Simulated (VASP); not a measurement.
A run of VASP 6.6.1 is set up as follows.

Contents of INCAR:

```
SYSTEM = Ba2ScSnO5
PREC = Accurate
ENCUT = 520
EDIFF = 1E-6
ISMEAR = -1
SIGMA = 0.05
LREAL = .False.
LASPH = .True.
NELM = 200
ALGO = Normal
ISIF = 2
LWAVE = .False.
LCHARG = .False.
ISPIN = 2
MAGMOM = 0 0 1 0 0 0 0 0 0
LORBIT = 11
LMAXMIX = 4
GGA = RE
NBANDS = 52
ISYM = 0
GGA_COMPAT = .False.
```

File KPOINTS:

```
Automatic mesh
0
Gamma
  1 1 1
  0.25 0.25 0.25
```

The input POSCAR:

```
Ba2ScSnO5
1.0
    8.2443890000      0.0000000000      0.0000000000
    0.0000000000      4.1221940000      0.0000000000
    0.0000000000      0.0000000000      4.1221940000
Ba Sc Sn O
2 1 1 5
Direct
    0.0004300000      0.0230500000      0.9488060000
    0.5202190000      0.0119500000      0.0134240000
    0.2375290000      0.5014230000      0.4753160000
    0.7464160000      0.4508030000      0.5135860000
    0.7571880000      0.5075870000      0.0245080000
    0.9934690000      0.5307950000      0.4955810000
    0.4968830000      0.5550890000      0.5351590000
    0.2638690000      0.9730420000      0.4579830000
    0.7720490000      0.0316860000      0.4788800000
```

Potentials or basis: VASP PAW PBE potentials, release 64 (Ba_sv, Sc_sv, Sn_d, O).

Run with:

```sh
$ cat potpaw_PBE.64/Ba_sv/POTCAR potpaw_PBE.64/Sc_sv/POTCAR potpaw_PBE.64/Sn_d/POTCAR potpaw_PBE.64/O/POTCAR > POTCAR
$ mpirun -np 1 vasp_std > vasp.out
```

Task: Predict the net moment.

Result: 1.00 μB per cell.

Task: Predict the pressure.

Result: 14.3 GPa.

Task: What does it give for the band gap on the k mesh?

Result: 1.64 eV.

Forces in eV/Å, atoms in the order of the input:
```
Ba   0.189 -0.730  0.873
Ba  -0.963 -0.616 -0.092
Sc   1.322 -0.489  0.020
Sn  -0.875  9.555  0.720
O   -0.297  0.201 -1.503
O    0.660 -0.338  0.262
O    0.866 -1.077 -0.237
O   -0.984  1.834  0.064
O    0.084 -8.340 -0.108
```

Caveat: the k points lie up to 0.76 Å⁻¹ apart; the PAW data sets were made with another functional, which shifts forces and pressure a little; spin-orbit coupling is left out, which moves the levels of the heavy elements.

Timing: the revPBE single point behind this (9 atoms in its input) needed 1.7 min of wall time on one MPI rank of Intel Xeon (Emerald Rapids). The host was shared, so the time is rough.
